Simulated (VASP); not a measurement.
# AcS (Fm-3m) in VASP: a series of runs

AcS is run at these levels: PBE; tasks: single point.

Program: VASP 6.6.1. These are calculated values, not measurements. Logs are shortened: lines on timing, memory, paths and dates and some standing lists are left out, and cuts for length are marked.

## Step 1: The cell of the first run

The structure is cubic, space group Fm-3m (No. 225). Conventional cell: a = 6.091 Å, b = 6.091 Å, c = 6.091 Å, α = 90.00°, β = 90.00°, γ = 90.00°. Ac (site symmetry m-3m) has 6 S at 3.05 Å within 4.0 Å. S (site symmetry m-3m) has 6 Ac at 3.05 Å within 4.0 Å.

## Step 2: Single point, PBE

INCAR

```
SYSTEM = AcS
ALGO = Fast
EDIFF = 1E-6
ENCUT = 520
GGA = PE
ISIF = 2
ISMEAR = 0
ISYM = 0
LASPH = .TRUE.
LCHARG = .FALSE.
LREAL = .FALSE.
LWAVE = .FALSE.
NBANDS = 16
NELM = 100
PREC = Accurate
SIGMA = 0.1
```

KPOINTS

```
k-points
0
G
  8 8 11
  0 0 0
```

POSCAR

```
AcS
1.0
    4.3067911036      0.0000000000      0.0000000000
    0.0000000000      4.3067911036      0.0000000000
    2.1533955518      2.1533955518      3.0453611945
Ac S
1 1
Direct
    0.5000000000      0.5000000000      0.0000000000
    0.0000000000      0.0000000000      0.0000000000
```

Potentials or basis: VASP PAW PBE potentials, release 64 (Ac, S).

The run is started by

```bash
$ cat potpaw_PBE.64/Ac/POTCAR potpaw_PBE.64/S/POTCAR > POTCAR
$ mpirun -np 1 vasp_std > vasp.out
```

OUTCAR:

```text
SYSTEM = AcS
   EDIFF = 1E-6
   ENCUT = 520
   GGA = PE
   ISIF = 2
   ISMEAR = 0
   ISYM = 0
   LASPH = .TRUE.
   LREAL = .FALSE.
   NELM = 100
   PREC = Accurate

 ion  position               nearest neighbor table
   1  0.500  0.500  0.000-   2 3.05   2 3.05   2 3.05   2 3.05   2 3.05   2 3.05
   2  0.000  0.000  0.000-   1 3.05   1 3.05   1 3.05   1 3.05   1 3.05   1 3.05

IMPORTANT INFORMATION: All symmetrisations will be switched off!
NOSYMM: (Re-)initialisation of all symmetry stuff for point group C_1.

----------------------------------------------------------------------------------------

                                     Primitive cell

  volume of cell :      56.4867

  direct lattice vectors                    reciprocal lattice vectors
     4.306791104  0.000000000  0.000000000     0.232191433  0.000000000 -0.164184137
     0.000000000  4.306791104  0.000000000     0.000000000  0.232191433 -0.164184137
     2.153395552  2.153395552  3.045361194     0.000000000  0.000000000  0.328368274

  length of vectors
     4.306791104  4.306791104  4.306791104     0.284375267  0.284375267  0.328368274

  position of ions in fractional coordinates (direct lattice)
     0.500000000  0.500000000  0.000000000
     0.000000000  0.000000000  0.000000000

  ion indices of the primitive-cell ions
   primitive index   ion index
                 1           1
                 2           2

----------------------------------------------------------------------------------------

 KPOINTS: k-points

Automatic generation of k-mesh.
 Grid dimensions read from file:
 generate k-points for:    8    8   11

 Generating k-lattice:

  Cartesian coordinates                     Fractional coordinates (reciprocal lattice)
     0.029023929  0.000000000 -0.020523017     0.125000000  0.000000000  0.000000000
     0.000000000  0.029023929 -0.020523017     0.000000000  0.125000000  0.000000000
     0.000000000  0.000000000  0.029851661     0.000000000  0.000000000  0.090909091

  Length of vectors
     0.035546908  0.035546908  0.029851661

  Shift w.r.t. Gamma in fractional coordinates (k-lattice)
     0.000000000  0.000000000  0.000000000

 -----------------------------------------------------------------------------
|                                                                             |
|           W    W    AA    RRRRR   N    N  II  N    N   GGGG   !!!           |
|           W    W   A  A   R    R  NN   N  II  NN   N  G    G  !!!           |
|           W    W  A    A  R    R  N N  N  II  N N  N  G       !!!           |
|           W WW W  AAAAAA  RRRRR   N  N N  II  N  N N  G  GGG   !            |
|           WW  WW  A    A  R   R   N   NN  II  N   NN  G    G                |
|           W    W  A    A  R    R  N    N  II  N    N   GGGG   !!!           |
|                                                                             |
|     Your reciprocal lattice and k-lattice belong to different lattice       |
|     classes:                                                                |
|                                                                             |
|        The reciprocal lattice is body-centered cubic,                       |
|        whereas your k-lattice is base-centered monoclinic.                  |
|                                                                             |
|     Results are often still useful ...                                      |
|                                                                             |
 -----------------------------------------------------------------------------

 WARNING: IBZKPT: internal override: KBLOWUP is changed to .FALSE.
      ... skipping the blow-up phase ...

 Subroutine IBZKPT returns following result:
 ===========================================

 Found    354 irreducible k-points:

 Following reciprocal coordinates:
            Coordinates               Weight
  0.000000  0.000000  0.000000      1.000000
  0.125000  0.000000  0.000000      2.000000
  0.250000  0.000000  0.000000      2.000000
  0.375000  0.000000  0.000000      2.000000
  0.500000  0.000000  0.000000      1.000000
  0.000000  0.125000  0.000000      2.000000
[... 16 lines left out ...]
  0.125000  0.375000  0.000000      2.000000
  0.250000  0.375000  0.000000      2.000000
 [... further k-points ...]
   k-points           NKPTS =    354   k-points in BZ     NKDIM =    354   number of bands    NBANDS=     16
   number of dos      NEDOS =    301   number of ions     NIONS =      2
   total plane-waves  NPLWV =  32768
   dimension x,y,z NGX =    32 NGY =   32 NGZ =   32
   dimension x,y,z NGXF=    64 NGYF=   64 NGZF=   64
   ions per type =               1   1
   NGX,Y,Z   is equivalent  to a cutoff of  12.35, 12.35, 12.35 a.u.
   NGXF,Y,Z  is equivalent  to a cutoff of  24.70, 24.70, 24.70 a.u.
 SYSTEM =  AcS
   PREC   = accura    normal or accurate (medium, high low for compatibility)
   ISTART =      0    job   : 0-new  1-cont  2-samecut
   ICHARG =      2    charge: 1-file 2-atom 10-const
   ISPIN  =      1    spin polarized calculation?
   LNONCOLLINEAR =      F non collinear calculations
   LSORBIT =      F    spin-orbit coupling
   LASPH  =      T    aspherical Exc in radial PAW
   ENCUT  =  520.0 eV  38.22 Ry    6.18 a.u.   8.01  8.01  8.01*2*pi/ulx,y,z
   NELM   =    100;   NELMIN=  2; NELMDL= -5     # of ELM steps
   EDIFF  = 0.1E-05   stopping-criterion for ELM
   LREAL  =      F    real-space projection
   EDIFFG = 0.1E-04   stopping-criterion for IOM
   NSW    =      0    number of steps for IOM
   IBRION =     -1    ionic relax: 0-MD 1-quasi-New 2-CG
   NFREE  =      0    steps in history (QN), initial steepest desc. (CG)
   ISIF   =      2    stress and relaxation
   ISYM   =      0    0-nonsym 1-usesym 2-fastsym
   POTIM  = 0.5000    time-step for ionic-motion
   TEBEG  =    0.0;   TEEND  =   0.0 temperature during run
   PSTRESS=    0.0 pullay stress
   NELECT =      17.0000    total number of electrons
   NUPDOWN=      -1.0000    fix difference up-down
   EMIN   =  10.00;   EMAX   =-10.00  energy-range for DOS
   EFERMI =   0.00;   METHOD = LEGACY
   ISMEAR =     0;   SIGMA  =   0.10  broadening in eV -4-tet -1-fermi 0-gaus
   EFERMI_NEDOS =   21; number of points for ismear=-14 and -15
   IALGO  =     68    algorithm
   IMIX   =      4    mixing-type and parameters
     AMIX     =   0.40;   BMIX     =  1.00
     AMIX_MAG =   1.60;   BMIX_MAG =  1.00
  volume/ion in A,a.u.               =      28.24       190.60
  Fermi-wavevector in a.u.,A,eV,Ry     =   1.097090  2.073200 16.376066  1.203607
  Thomas-Fermi vector in A             =   2.233444
   LORBIT       =      0    0 simple, 1 ext, 2 COOP (PROOUT), +10 PAW based schemes
   GGA     = PE    functional components
   LHFCALC =     F    Hartree Fock is set to
   AEXX    =    0.0000 exact exchange contribution
   IVDW    =     0    specifies the selected vdW correction
   LEPSILON=     F    determine dielectric tensor
   LRPA    =     F    only Hartree local field effects (RPA)
 non-spin polarized calculation
 RMM-DIIS sequential band-by-band and
 Gauss-broadening in eV      SIGMA  =   0.10
  energy-cutoff  :      520.00
  volume of cell :       56.49
 maximum number of plane-waves:      1544
   NGX = 17   NGY = 17   NGZ = 17

 number of electron      17.0000002 magnetization

 Free energy of the ion-electron system (eV)
  ---------------------------------------------------
  ext. energy  EPLUGINS =         0.00000000
  ---------------------------------------------------
  free energy    TOTEN  =       -12.20477742 eV

  energy without entropy =      -12.19931567  energy(sigma->0) =      -12.20204655

 E-fermi :   7.7585     XC(G=0):  -9.9907

 val. band max:        7.7484639916   @ k =  -0.1250   0.1250   0.0909
 cond. band min:       7.7657214949   @ k =   0.0000   0.1250   0.1818
 fundamental gap:      0.0172575033
 Fermi energy:         7.7585387536

 k-point     1 :       0.0000    0.0000    0.0000
  band No.  band energies     occupation
      1     -27.9989      2.00000
      2      -7.5698      2.00000
      3      -7.5649      2.00000
      4      -7.5636      2.00000
      5      -6.3137      2.00000
      6       4.2013      2.00000
[... 8 lines left out ...]
     15      10.4338      0.00000
     16      13.2798      0.00000

 k-point     2 :       0.1250    0.0000    0.0000
  band No.  band energies     occupation
      1     -27.9929      2.00000
      2      -7.9548      2.00000
      3      -7.5771      2.00000
      4      -7.5737      2.00000
      5      -5.8910      2.00000
      6       3.6773      2.00000
[... 8 lines left out ...]
     15      10.9944      0.00000
     16      13.2283      0.00000

 k-point     3 :       0.2500    0.0000    0.0000
  band No.  band energies     occupation
      1     -27.9784      2.00000
      2      -8.5269      2.00000
      3      -7.5996      2.00000
      4      -7.5962      2.00000
      5      -5.2312      2.00000
      6       2.7620      2.00000
[... 8 lines left out ...]
     15      12.0123      0.00000
     16      12.9528      0.00000

 k-point     4 :       0.3750    0.0000    0.0000
  band No.  band energies     occupation
      1     -27.9639      2.00000
      2      -8.9313      2.00000
      3      -7.6217      2.00000
      4      -7.6183      2.00000
      5      -4.7295      2.00000
      6       2.0528      2.00000
[... 8 lines left out ...]
     15      12.3639      0.00000
     16      12.3645      0.00000

 k-point     5 :       0.5000    0.0000    0.0000
  band No.  band energies     occupation
      1     -27.9578      2.00000
      2      -9.0746      2.00000
      3      -7.6308      2.00000
      4      -7.6274      2.00000
      5      -4.5422      2.00000
      6       1.7891      2.00000
[... 8 lines left out ...]
     15      12.5131      0.00000
     16      12.5163      0.00000

 k-point     6 :       0.0000    0.1250    0.0000
  band No.  band energies     occupation
      1     -27.9929      2.00000
      2      -7.9548      2.00000
      3      -7.5771      2.00000
      4      -7.5737      2.00000
      5      -5.8910      2.00000
      6       3.6773      2.00000
[... 8 lines left out ...]
     15      10.9944      0.00000
     16      13.2268      0.00000

 k-point     7 :       0.1250    0.1250    0.0000
  band No.  band energies     occupation
      1     -27.9841      2.00000
      2      -8.2776      2.00000
      3      -7.6619      2.00000
      4      -7.5659      2.00000
      5      -5.4934      2.00000
      6       3.0197      2.00000
[... 8 lines left out ...]
     15      11.6177      0.00000
     16      12.9735      0.00000

 k-point     8 :       0.2500    0.1250    0.0000
  band No.  band energies     occupation
      1     -27.9697      2.00000
      2      -8.6719      2.00000
      3      -7.7340      2.00000
      4      -7.5888      2.00000
      5      -5.0312      2.00000
      6       2.3940      2.00000
[... 8 lines left out ...]
     15      12.4022      0.00000
     16      12.6716      0.00000

 k-point     9 :       0.3750    0.1250    0.0000
  band No.  band energies     occupation
      1     -27.9580      2.00000
      2      -8.9322      2.00000
      3      -7.7502      2.00000
      4      -7.6313      2.00000
      5      -4.7553      2.00000
      6       2.0707      2.00000
[... 8 lines left out ...]
     15      12.5333      0.00000
     16      12.5406      0.00000
[... 172 lines left out ...]
 k-point    19 :      -0.3750    0.2500    0.0000
  band No.  band energies     occupation
      1     -27.9604      2.00000
      2      -8.5286      2.00000
      3      -7.7927      2.00000
      4      -7.7672      2.00000
      5      -5.4299      2.00000
      6       2.8635      2.00000
[... 8 lines left out ...]
     15      12.4366      0.00000
     16      12.6087      0.00000

 k-point    20 :      -0.2500    0.2500    0.0000
  band No.  band energies     occupation
      1     -27.9719      2.00000
      2      -8.3595      2.00000
      3      -7.7285      2.00000
      4      -7.7237      2.00000
      5      -5.4760      2.00000
      6       2.6969      2.00000
[... 8 lines left out ...]
     15      12.8178      0.00000
     16      12.8558      0.00000

 k-point    21 :      -0.1250    0.2500    0.0000
  band No.  band energies     occupation
      1     -27.9794      2.00000
      2      -8.3673      2.00000
      3      -7.6564      2.00000
      4      -7.6340      2.00000
      5      -5.3999      2.00000
      6       2.7471      2.00000
[... 8 lines left out ...]
     15      11.8638      0.00000
     16      12.9481      0.00000

 k-point    22 :       0.0000    0.3750    0.0000
  band No.  band energies     occupation
      1     -27.9639      2.00000
      2      -8.9313      2.00000
      3      -7.6217      2.00000
      4      -7.6183      2.00000
      5      -4.7295      2.00000
      6       2.0528      2.00000
[... 8 lines left out ...]
     15      12.3639      0.00000
     16      12.3646      0.00000

 k-point    23 :       0.1250    0.3750    0.0000
  band No.  band energies     occupation
      1     -27.9580      2.00000
      2      -8.9321      2.00000
      3      -7.7502      2.00000
      4      -7.6313      2.00000
      5      -4.7553      2.00000
      6       2.0707      2.00000
[... 8 lines left out ...]
     15      12.5339      0.00000
     16      12.5395      0.00000

 k-point    24 :       0.2500    0.3750    0.0000
  band No.  band energies     occupation
      1     -27.9506      2.00000
      2      -8.7403      2.00000
      3      -8.0001      2.00000
      4      -7.7030      2.00000
      5      -5.0476      2.00000
      6       2.4947      2.00000
[... 8 lines left out ...]
     15      12.7058      0.00000
     16      12.8342      0.00000

 [... further k-points ...]

------------------------ aborting loop because EDIFF is reached ----------------------------------------

  FORCE on cell =-STRESS in cart. coord.  units (eV):
  Direction    XX          YY          ZZ          XY          YZ          ZX
  --------------------------------------------------------------------------------------
  -------------------------------------------------------------------------------------
  Total       -0.0054347     -0.0054435     -0.0540059      0.0252505      0.0118479      0.0118538
  in kB       -0.1541497     -0.1543992     -1.5318129      0.7161990      0.3360499      0.3362200
  external PRESSURE =      -0.6134539 kB  Pullay stress =       0.0000000 kB

 VOLUME and BASIS-vectors are now :
 -----------------------------------------------------------------------------
  energy-cutoff  :      520.00
  volume of cell :       56.49
      direct lattice vectors                 reciprocal lattice vectors
     4.306791104  0.000000000  0.000000000     0.232191433  0.000000000 -0.164184137
     0.000000000  4.306791104  0.000000000     0.000000000  0.232191433 -0.164184137
     2.153395552  2.153395552  3.045361194     0.000000000  0.000000000  0.328368274

 POSITION                                       TOTAL-FORCE (eV/Angst)
 -----------------------------------------------------------------------------------
      2.15340      2.15340      0.00000         0.000004     -0.000002      0.000005
      0.00000      0.00000      0.00000        -0.000004      0.000002     -0.000005
 -----------------------------------------------------------------------------------
    total drift:                                0.000010     -0.000004      0.000011

  FREE ENERGIE OF THE ION-ELECTRON SYSTEM (eV)
  ---------------------------------------------------
  free  energy   TOTEN  =       -12.2047774249 eV

  energy  without entropy=      -12.1993156674  energy(sigma->0) =      -12.20204655
```

Run time: 6.9 min. Hardware: 1 thread of Intel Xeon Platinum 8488C (Sapphire Rapids), shared host; peak memory 0.49 GiB.

What came out:

```
Free energy            : -12.2048 eV
Pressure               : -0.1 GPa
Band gap on the k mesh : zero (an odd number of electrons rules out a gap without spin polarisation)
```

Caveat: spin-orbit coupling is left out, which moves the levels of the heavy elements; an odd number of electrons without spin polarisation forces a metal; a magnetic or distorted state may lie lower.

## Step 3: Single point, PBE

INCAR

```
PREC     = Accurate       # precision mode
ENCUT    = 520            # plane-wave cutoff, eV
EDIFF    = 1E-6           # SCF threshold, eV
ISMEAR   = 0              # smearing method
SIGMA    = 0.1            # smearing width, eV
LREAL    = F              # projectors in reciprocal space
LASPH    = T              # aspherical terms in the spheres
NELM     = 100            # most SCF steps
ALGO     = Normal         # electronic algorithm
ISIF     = 2              # what is computed and relaxed
LWAVE    = F              # write WAVECAR
LCHARG   = F              # write CHGCAR
GGA      = PE             # functional
NBANDS   = 16             # bands
```

KPOINTS

```
Automatic mesh
0
Gamma
  12 12 12
```

POSCAR

```
AcS
1.0
    0.0000000000      3.0461837986      3.0461837986
    3.0461837986      0.0000000000      3.0461837986
    3.0461837986      3.0461837986      0.0000000000
Ac S
1 1
Direct
    0.5000000000      0.5000000000      0.5000000000
    0.0000000000      0.0000000000      0.0000000000
```

Potentials or basis: VASP PAW PBE potentials, release 64 (Ac, S).

The run is started by

```bash
$ cat potpaw_PBE.64/Ac/POTCAR potpaw_PBE.64/S/POTCAR > POTCAR
$ mpirun -np 1 vasp_std > vasp.out
```

Wall time 64 s (1 thread of Intel Xeon Platinum 8488C (Sapphire Rapids), shared host); peak memory 0.23 GiB.

It converged, with:

* Free energy: -12.2058 eV
* Pressure: -0.1 GPa
* Band gap on the k mesh: zero (an odd number of electrons rules out a gap without spin polarisation)

Levels at points of the mesh, in eV from the Fermi level:
```csv
k point,band 6,band 7,band 8,band 9,band 10,band 11
"(0.00, 0.00, 0.00)",-3.58,-3.58,-3.58,0.07,0.27,0.27
"(0.50, 0.00, 0.00)",-5.99,-4.83,-4.83,1.76,2.54,3.29
"(0.50, 0.50, 0.00)",-3.61,-3.50,-3.50,-1.86,2.93,2.94
```

Caveat: spin-orbit coupling is left out, which moves the levels of the heavy elements; an odd number of electrons without spin polarisation forces a metal; a magnetic or distorted state may lie lower.

The gap in the log of VASP goes by the Fermi energy; the results here count the filled bands.